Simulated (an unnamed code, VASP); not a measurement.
## Rb3NaO2 in VASP and in the unnamed code

File INCAR:

```
SYSTEM = Rb3NaO2
  PREC = Accurate
  ENCUT = 520
  EDIFF = 1E-7
  ISMEAR = 0
  SIGMA = 0.1
  LREAL = .False.
  LASPH = .True.
  NELM = 60
  ALGO = Normal
  ISIF = 2
  LWAVE = .False.
  LCHARG = .False.
  GGA = PE
  NBANDS = 58
```

The input KPOINTS:

```
Automatic mesh
0
Gamma
  4 2 1
  0 0 0
```

Contents of POSCAR:

```
Rb3NaO2
1.0
    0.0000000000      4.1708883838      0.0000000000
   -0.9340374589      0.0000000000      6.2118962236
   12.4315215687      0.0000000000      0.0247595431
Rb Na O
6 2 4
Direct
    0.5000000000      0.5054921666      0.2093783131
    0.5000000000      0.5054921666      0.7093783131
    0.0000000000      0.0632953855      0.3022909375
    0.0000000000      0.0632953855      0.8022909375
    0.0000000000      0.6904527737      0.4877031573
    0.0000000000      0.6904527737      0.9877031573
    0.5000000000      0.1294020921      0.0208586599
    0.5000000000      0.1294020921      0.5208586599
    0.0000000000      0.2719200980      0.0901248941
    0.0000000000      0.2719200980      0.5901248941
    0.5000000000      0.8417340341      0.3768949381
    0.5000000000      0.8417340341      0.8768949381
```

Input for the unnamed code:

```yaml
crystal:
  lattice:
    - [0.0, 4.1708883838, 0.0]
    - [-0.9340374589, 0.0, 6.2118962236]
    - [12.4315215687, 0.0, 0.0247595431]
  atoms:
    - { symbol: Rb, position: [0.5, 0.5054921666, 0.2093783131] }
    - { symbol: Rb, position: [0.5, 0.5054921666, 0.7093783131] }
    - { symbol: Rb, position: [0.0, 0.0632953855, 0.3022909375] }
    - { symbol: Rb, position: [0.0, 0.0632953855, 0.8022909375] }
    - { symbol: Rb, position: [0.0, 0.6904527737, 0.4877031573] }
    - { symbol: Rb, position: [0.0, 0.6904527737, 0.9877031573] }
    - { symbol: Na, position: [0.5, 0.1294020921, 0.0208586599] }
    - { symbol: Na, position: [0.5, 0.1294020921, 0.5208586599] }
    - { symbol: O, position: [0.0, 0.271920098, 0.0901248941] }
    - { symbol: O, position: [0.0, 0.271920098, 0.5901248941] }
    - { symbol: O, position: [0.5, 0.8417340341, 0.3768949381] }
    - { symbol: O, position: [0.5, 0.8417340341, 0.8768949381] }
basis:
  ecutwfc: 420
kpoints:
  mp_grid: { grid: [4, 2, 1] }
hamiltonian:
  xc: pbe
scf:
  occupations: { method: gaussian, width: 0.1 }
  lower_state_search: "off"
output:
  forces: true
  stress: true
  eigenvalues: true
```

Alike in both runs: task single point; functional PBE; k mesh 4 × 2 × 1; occupations gaussian, width 0.1 eV; no spin polarisation.

```csv
,VASP,unnamed code
version,VASP 6.6.1,unnamed code
potentials or method,"VASP PAW PBE potentials, release 64 (Rb_sv, Na_pv, O)","scalar-relativistic, plane waves, PAW"
plane-wave cutoff (eV),520,420
valence electrons in the cell,92,96
```

```tsv
	VASP	unnamed code	unnamed code less VASP
gap on the k mesh at the Fermi level (eV)	0.60	0.60	+0.008
least direct gap on the mesh (eV)	0.74	0.76	+0.011
pressure (GPa)	0.1	0.0	-0.08
rms of the force components (eV/Å)	0.008	0.005	-0.0024
```

Atom by atom the forces differ by 0.005 eV/Å (rms over components). VASP's potentials hold 92 valence electrons a cell and the unnamed code's 96, so a difference there can come from the potentials and not from the codes.

The k mesh is coarse, so the values compare programs but aren't converged.

Cost of the runs:

- unnamed code: 15 s of wall time on 1 thread of an Intel Xeon at 2.5 GHz (Skylake/Cascade Lake), started by `dft run input.yaml --threads 1 --pin off --max-ram 2560MiB --backend cpu --events-out ev --progress --plain --runs-dir out`.

Each time is that of a single run on a host shared with other jobs, which can slow it. A time includes anything else that the run computed. The unnamed code was a development build. These times show the scale of the cost.
